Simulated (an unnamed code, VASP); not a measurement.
## Two plane-wave programs on Zr

```
Zr
1.0
     3.14214    0.00000    0.00000
    -1.57107    2.72117    0.00000
     0.00000    0.00000    5.10647
Zr
2
Direct
  0.33333 0.66667 0.25000
  0.66667 0.33333 0.75000
```

Alike in both runs: functional LDA; k mesh 12 × 12 × 8; occupations fermi-dirac, width 0.15 eV; no spin polarisation.

The unnamed code relaxed the structure, and its values are those at the end. VASP's run is a single point on that final structure, the one shown.

|  | VASP | unnamed code |
| --- | --- | --- |
| version | VASP 6.6.1 | unnamed code |
| potentials or method | VASP PAW LDA potentials, release 64 (Zr_sv) | scalar-relativistic, plane waves, PAW |
| plane-wave cutoff (eV) | 520 | 420 |
| valence electrons in the cell | 24 | 24 |

|  | VASP | unnamed code | unnamed code less VASP |
| --- | --- | --- | --- |
| gap on the k mesh at the Fermi level (eV) | none | none | - |
| pressure (GPa) | 0.0 | 0.0 | -0.04 |

The unnamed code warns that its potentials were made for another functional, while VASP's fit it. LDA's correlation is that of Perdew and Zunger in VASP and of Perdew and Wang (1992) in the unnamed code. A gap of «none» marks a metal or a gap that the smearing closes.

How long it took:

- unnamed code: 5.2 s of wall time on 4 threads of an Intel Xeon Platinum 8488C (Sapphire Rapids), started by `dft run input.yaml --threads 4 --pin off --max-ram 10240MiB --backend cpu --events-out ev --progress --plain --runs-dir out`.

Each time is that of a single run on a shared host, so it is rough. The unnamed code's time covers its whole relaxation, of 5 steps. The unnamed code was a development build.
